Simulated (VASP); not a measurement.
# B3F2 (P6_3/mmc) in VASP: single point with PBE

Aim: the single point of B3F2 with PBE.

Program: VASP 6.6.1. These are calculated values, not measurements. Logs are shortened: lines on timing, memory, paths and dates and some standing lists are left out, and cuts for length are marked.

### Step 1. The cell of the first run

Symmetry: P6_3/mmc, No. 194, hexagonal system. The conventional cell has a = 3.188 Å, b = 3.188 Å, c = 9.532 Å, α = 90.00°, β = 90.00°, γ = 120.00°. B (site symmetry -6m2) has 6 F at 2.10 Å and 6 B at 2.52 Å within 2.8 Å. Within 2.6 Å of B (site symmetry 3m) lie 4 F at 1.97 to 2.03 Å and 6 B at 2.27 to 2.52 Å. F (site symmetry 3m) has 7 B at 1.97 to 2.10 Å and 1 F at 2.04 Å within 2.6 Å.

The cell was generated, and may not be a known phase.

### Step 2. Single point, PBE, collinear spin

File INCAR:

```
SYSTEM = B3F2
PREC = Accurate
ENCUT = 600
EDIFF = 1E-6
ISMEAR = 0
SIGMA = 0.1
LREAL = .False.
LASPH = .True.
NELM = 200
ALGO = Normal
ISIF = 2
LWAVE = .False.
LCHARG = .True.
ISPIN = 2
MAGMOM = 0 0 0 0 0 0 1 1 1 1
LORBIT = 11
GGA = PE
LELF = .True.
LVHAR = .True.
NBANDS = 38
GGA_COMPAT = .False.
```

File KPOINTS:

```
Automatic mesh
0
Gamma
  6 6 2
  0 0 0
```

File POSCAR:

```
B3F2
1.0
    3.1877114100      0.0000000000      0.0000000000
   -1.5938557100      2.7606390600      0.0000000000
    0.0000000000      0.0000000000      9.5322426100
B F
6 4
Direct
    0.0000000000      0.0000000000      0.2500000000
    0.0000000000      0.0000000000      0.7500000000
    0.3333333300      0.6666666700      0.9300000100
    0.6666666700      0.3333333300      0.4300000100
    0.3333333300      0.6666666700      0.5699999900
    0.6666666700      0.3333333300      0.0699999900
    0.3333333300      0.6666666700      0.1430000100
    0.6666666700      0.3333333300      0.6430000100
    0.3333333300      0.6666666700      0.3569999900
    0.6666666700      0.3333333300      0.8569999900
```

Potentials or basis: VASP PAW PBE potentials, release 64 (B, F).

Started as:

```bash
$ cat potpaw_PBE.64/B/POTCAR potpaw_PBE.64/F/POTCAR > POTCAR
$ mpirun -np 1 vasp_std > vasp.out
```

OUTCAR:

```text
SYSTEM = B3F2
   PREC = Accurate
   ENCUT = 600
   EDIFF = 1E-6
   ISMEAR = 0
   LREAL = .False.
   LASPH = .True.
   NELM = 200
   ISIF = 2
   ISPIN = 2
   LORBIT = 11
   GGA = PE

 ion  position               nearest neighbor table
   1  0.000  0.000  0.250-
   2  0.000  0.000  0.750-
   3  0.333  0.667  0.930-  10 1.97  10 1.97  10 1.97   7 2.03
   4  0.667  0.333  0.430-   9 1.97   9 1.97   9 1.97   8 2.03
   5  0.333  0.667  0.570-   8 1.97   8 1.97   8 1.97   9 2.03
   6  0.667  0.333  0.070-   7 1.97   7 1.97   7 1.97  10 2.03
   7  0.333  0.667  0.143-   6 1.97   6 1.97   6 1.97   3 2.03
   8  0.667  0.333  0.643-   5 1.97   5 1.97   5 1.97   4 2.03
   9  0.333  0.667  0.357-   4 1.97   4 1.97   4 1.97   5 2.03
  10  0.667  0.333  0.857-   3 1.97   3 1.97   3 1.97   6 2.03

  LATTYP: Found a hexagonal cell.
 ALAT       =     3.1877114100
 C/A-ratio  =     2.9903091541

  Lattice vectors:

 A1 = (   3.1877114100,   0.0000000000,   0.0000000000)
 A2 = (  -1.5938557100,   2.7606390600,   0.0000000000)
 A3 = (   0.0000000000,   0.0000000000,   9.5322426100)

Analysis of symmetry for initial positions (statically):
=====================================================================
 Subroutine PRICEL returns:
 Original cell was already a primitive cell.

 Routine SETGRP: Setting up the symmetry group for a
 hexagonal supercell.

 Subroutine GETGRP returns: Found 24 space group operations
 (whereof 12 operations were pure point group operations)
 out of a pool of 24 trial point group operations.

The static configuration has the point symmetry D_3d.
 The point group associated with its full space group is D_6h.

Analysis of symmetry for dynamics (positions and initial velocities):
=====================================================================
 Subroutine PRICEL returns:
 Original cell was already a primitive cell.

 Routine SETGRP: Setting up the symmetry group for a
 hexagonal supercell.

 Subroutine GETGRP returns: Found 24 space group operations
 (whereof 12 operations were pure point group operations)
 out of a pool of 24 trial point group operations.

The dynamic configuration has the point symmetry D_3d.
 The point group associated with its full space group is D_6h.

Analysis of structural, dynamic, and magnetic symmetry:
=====================================================================
 Subroutine PRICEL returns:
 Original cell was already a primitive cell.

 Routine SETGRP: Setting up the symmetry group for a
 hexagonal supercell.

 Subroutine GETGRP returns: Found 24 space group operations
 (whereof 12 operations were pure point group operations)
 out of a pool of 24 trial point group operations.

The overall configuration has the point symmetry D_3d.
 The point group associated with its full space group is D_6h.

 Subroutine INISYM returns: Found 24 space group operations
 (whereof 12 operations are pure point group operations),
 and found     1 'primitive' translations

----------------------------------------------------------------------------------------

                                     Primitive cell

  volume of cell :      83.8849

  direct lattice vectors                    reciprocal lattice vectors
     3.187711410  0.000000000  0.000000000     0.313704684  0.181117484  0.000000000
    -1.593855710  2.760639060  0.000000000     0.000000000  0.362234967  0.000000000
     0.000000000  0.000000000  9.532242610     0.000000000  0.000000000  0.104907107

  length of vectors
     3.187711410  3.187711412  9.532242610     0.362234968  0.362234967  0.104907107

  position of ions in fractional coordinates (direct lattice)
     0.000000000  0.000000000  0.250000000
     0.000000000  0.000000000  0.750000000
     0.333333330  0.666666670  0.930000010
     0.666666670  0.333333330  0.430000010
     0.333333330  0.666666670  0.569999990
     0.666666670  0.333333330  0.069999990
     0.333333330  0.666666670  0.143000010
     0.666666670  0.333333330  0.643000010
     0.333333330  0.666666670  0.356999990
     0.666666670  0.333333330  0.856999990

  ion indices of the primitive-cell ions
   primitive index   ion index
[... 61 lines left out ...]
 SYSTEM =  B3F2
   PREC   = accura    normal or accurate (medium, high low for compatibility)
   ISTART =      0    job   : 0-new  1-cont  2-samecut
   ICHARG =      2    charge: 1-file 2-atom 10-const
   ISPIN  =      2    spin polarized calculation?
   LNONCOLLINEAR =      F non collinear calculations
   LSORBIT =      F    spin-orbit coupling
   LASPH  =      T    aspherical Exc in radial PAW
   ENCUT  =  600.0 eV  44.10 Ry    6.64 a.u.   6.37  6.37 19.04*2*pi/ulx,y,z
   NELM   =    200;   NELMIN=  2; NELMDL= -5     # of ELM steps
   EDIFF  = 0.1E-05   stopping-criterion for ELM
   LREAL  =      F    real-space projection
   EDIFFG = 0.1E-04   stopping-criterion for IOM
   NSW    =      0    number of steps for IOM
   IBRION =     -1    ionic relax: 0-MD 1-quasi-New 2-CG
   NFREE  =      0    steps in history (QN), initial steepest desc. (CG)
   ISIF   =      2    stress and relaxation
   ISYM   =      2    0-nonsym 1-usesym 2-fastsym
   POTIM  = 0.5000    time-step for ionic-motion
   TEBEG  =    0.0;   TEEND  =   0.0 temperature during run
   PSTRESS=    0.0 pullay stress
   NELECT =      46.0000    total number of electrons
   NUPDOWN=      -1.0000    fix difference up-down
   EMIN   =  10.00;   EMAX   =-10.00  energy-range for DOS
   EFERMI =   0.00;   METHOD = LEGACY
   ISMEAR =     0;   SIGMA  =   0.10  broadening in eV -4-tet -1-fermi 0-gaus
   EFERMI_NEDOS =   21; number of points for ismear=-14 and -15
   IALGO  =     38    algorithm
   IMIX   =      4    mixing-type and parameters
     AMIX     =   0.40;   BMIX     =  1.00
     AMIX_MAG =   1.60;   BMIX_MAG =  1.00
  volume/ion in A,a.u.               =       8.39        56.61
  Fermi-wavevector in a.u.,A,eV,Ry     =   1.339984  2.532202 24.430029  1.795556
  Thomas-Fermi vector in A             =   2.468333
   LORBIT       =     11    0 simple, 1 ext, 2 COOP (PROOUT), +10 PAW based schemes
   GGA     = PE    functional components
   LHFCALC =     F    Hartree Fock is set to
   AEXX    =    0.0000 exact exchange contribution
   IVDW    =     0    specifies the selected vdW correction
   LEPSILON=     F    determine dielectric tensor
   LRPA    =     F    only Hartree local field effects (RPA)
 spin polarized calculation
 Gauss-broadening in eV      SIGMA  =   0.10
  energy-cutoff  :      600.00
  volume of cell :       83.88
 maximum number of plane-waves:      2834
 NGX is ok and might be reduce to    28

 number of electron      46.0000008 magnetization       0.0006591

 Free energy of the ion-electron system (eV)
  ---------------------------------------------------
  ext. energy  EPLUGINS =         0.00000000
  ---------------------------------------------------
  free energy    TOTEN  =       -25.27524462 eV

  energy without entropy =      -25.25151962  energy(sigma->0) =      -25.26338212

 E-fermi :   5.6234     XC(G=0): -11.4517

 val. band max:        5.5842311040   @ k =   0.3333   0.3333   0.0000
 cond. band min:       5.6530866796   @ k =   0.3333  -0.0000   0.0000
 fundamental gap:      0.0688555755
 Fermi energy:         5.6234044733

 spin component 1

 k-point     1 :       0.0000    0.0000    0.0000
  band No.  band energies     occupation
      1     -21.0868      1.00000
      2     -20.9066      1.00000
      3     -20.0844      1.00000
      4     -19.8453      1.00000
      5      -5.9134      1.00000
      6      -4.4289      1.00000
[... 521 lines left out ...]
     34      10.0500      0.00000
     35      12.3271      0.00000
 Fermi energy:         5.6234044733

 spin component 2

 k-point     1 :       0.0000    0.0000    0.0000
  band No.  band energies     occupation
      1     -21.0867      1.00000
      2     -20.9065      1.00000
      3     -20.0843      1.00000
      4     -19.8452      1.00000
      5      -5.9134      1.00000
      6      -4.4288      1.00000
[... 521 lines left out ...]
     34      10.0501      0.00000
     35      12.3273      0.00000
 [bands above 35 left out]

------------------------ aborting loop because EDIFF is reached ----------------------------------------

  FORCE on cell =-STRESS in cart. coord.  units (eV):
  Direction    XX          YY          ZZ          XY          YZ          ZX
  --------------------------------------------------------------------------------------
  -------------------------------------------------------------------------------------
  Total       21.0943132     21.0943131     31.1664115     -0.0000000     -0.0000000      0.0000000
  in kB      402.8953535    402.8953532    595.2695544     -0.0000007     -0.0000000      0.0000000
  external PRESSURE =     467.0200870 kB  Pullay stress =       0.0000000 kB

 VOLUME and BASIS-vectors are now :
 -----------------------------------------------------------------------------
  energy-cutoff  :      600.00
  volume of cell :       83.88
      direct lattice vectors                 reciprocal lattice vectors
     3.187711410  0.000000000  0.000000000     0.313704684  0.181117484  0.000000000
    -1.593855710  2.760639060  0.000000000     0.000000000  0.362234967  0.000000000
     0.000000000  0.000000000  9.532242610     0.000000000  0.000000000  0.104907107

 POSITION                                       TOTAL-FORCE (eV/Angst)
 -----------------------------------------------------------------------------------
      0.00000      0.00000      2.38306        -0.000000      0.000000      0.000000
      0.00000      0.00000      7.14918        -0.000000      0.000000      0.000000
     -0.00000      1.84043      8.86499        -0.000000      0.000000      0.611737
      1.59386      0.92021      4.09886         0.000000     -0.000000      0.611737
     -0.00000      1.84043      5.43338        -0.000000      0.000000     -0.611737
      1.59386      0.92021      0.66726        -0.000000     -0.000000     -0.611737
     -0.00000      1.84043      1.36311         0.000000     -0.000000      0.080204
      1.59386      0.92021      6.12923        -0.000000      0.000000      0.080204
     -0.00000      1.84043      3.40301         0.000000     -0.000000     -0.080204
      1.59386      0.92021      8.16913        -0.000000      0.000000     -0.080204
 -----------------------------------------------------------------------------------
    total drift:                                0.000015     -0.000009      0.000011

  FREE ENERGIE OF THE ION-ELECTRON SYSTEM (eV)
  ---------------------------------------------------
  free  energy   TOTEN  =       -25.2752446216 eV

  energy  without entropy=      -25.2515196242  energy(sigma->0) =      -25.26338212

 total charge

# of ion       s       p       d       tot
------------------------------------------
    1        0.974   0.454   0.000   1.428
    2        0.974   0.454   0.000   1.428
    3        0.858   0.570   0.000   1.428
    4        0.858   0.570   0.000   1.428
    5        0.858   0.570   0.000   1.428
    6        0.858   0.570   0.000   1.428
    7        1.801   4.262   0.000   6.062
    8        1.801   4.262   0.000   6.062
    9        1.801   4.262   0.000   6.062
   10        1.801   4.262   0.000   6.062
--------------------------------------------------
tot         12.583  20.233   0.000  32.815

 magnetization (x)

# of ion       s       p       d       tot
------------------------------------------
    1        0.000   0.000   0.000   0.000
    2        0.000   0.000   0.000   0.000
    3        0.000   0.000   0.000   0.000
    4        0.000   0.000   0.000   0.000
    5        0.000   0.000   0.000   0.000
    6        0.000   0.000   0.000   0.000
    7        0.000   0.000   0.000   0.000
    8        0.000   0.000   0.000   0.000
    9        0.000   0.000   0.000   0.000
   10        0.000   0.000   0.000   0.000
--------------------------------------------------
tot          0.000   0.000   0.000   0.000
```

Wall time 2.2 min (1 thread of Intel Xeon (Emerald Rapids), shared host); peak memory 0.31 GiB.

Results:

| Quantity | Value |
| --- | --- |
| Free energy | -25.2752 eV |
| Pressure | 46.7 GPa |
| Largest force | 0.612 eV/Å |
| Band gap on the k mesh | zero (filled and empty bands overlap) |
| Net moment | 0.00 μB per cell |
| Valence electrons inside the program's atomic spheres | B 1.43; F 6.06 |

Forces on the atoms (eV/Å):
```
B    0.000  0.000  0.000
B    0.000  0.000  0.000
B    0.000  0.000  0.612
B    0.000  0.000  0.612
B    0.000  0.000 -0.612
B    0.000  0.000 -0.612
F    0.000  0.000  0.080
F    0.000  0.000  0.080
F    0.000  0.000 -0.080
F    0.000  0.000 -0.080
```

Levels at points of the mesh, in eV from the Fermi level:
Spin up:
| k point | band 20 | band 21 | band 22 | band 23 | band 24 | band 25 | band 26 | band 27 |
| --- | --- | --- | --- | --- | --- | --- | --- | --- |
| (0.00, 0.00, 0.00) | -3.32 | -1.40 | 0.67 | 0.86 | 0.86 | 1.67 | 1.67 | 2.38 |
| (0.50, 0.00, 0.00) | -1.65 | -0.95 | -0.35 | -0.25 | -0.05 | 0.29 | 1.72 | 2.01 |
| (0.00, 0.00, 0.50) | -3.62 | -0.34 | -0.34 | 1.16 | 1.16 | 1.16 | 1.16 | 3.19 |
| (0.50, 0.00, 0.50) | -1.48 | -1.30 | -1.30 | -0.07 | -0.07 | 1.44 | 1.44 | 1.88 |
Spin down:
| k point | band 19 | band 20 | band 21 | band 22 | band 23 | band 24 | band 25 | band 26 | band 27 | band 28 |
| --- | --- | --- | --- | --- | --- | --- | --- | --- | --- | --- |
| (0.00, 0.00, 0.00) | -3.65 | -3.32 | -1.40 | 0.67 | 0.86 | 0.86 | 1.67 | 1.67 | 2.38 | 2.43 |
| (0.50, 0.00, 0.00) | -2.09 | -1.65 | -0.95 | -0.35 | -0.25 | -0.05 | 0.29 | 1.72 | 2.01 | 2.04 |
| (0.00, 0.00, 0.50) | -3.62 | -3.62 | -0.34 | -0.34 | 1.16 | 1.16 | 1.16 | 1.16 | 3.19 | 3.19 |
| (0.50, 0.00, 0.50) | -1.48 | -1.48 | -1.30 | -1.30 | -0.07 | -0.07 | 1.44 | 1.44 | 1.88 | 1.88 |

Caveat: the k points lie up to 0.38 Å⁻¹ apart, too coarse for converged energies and pressures of a metal.

The gap in the log of VASP goes by the Fermi energy; the results here count the filled bands.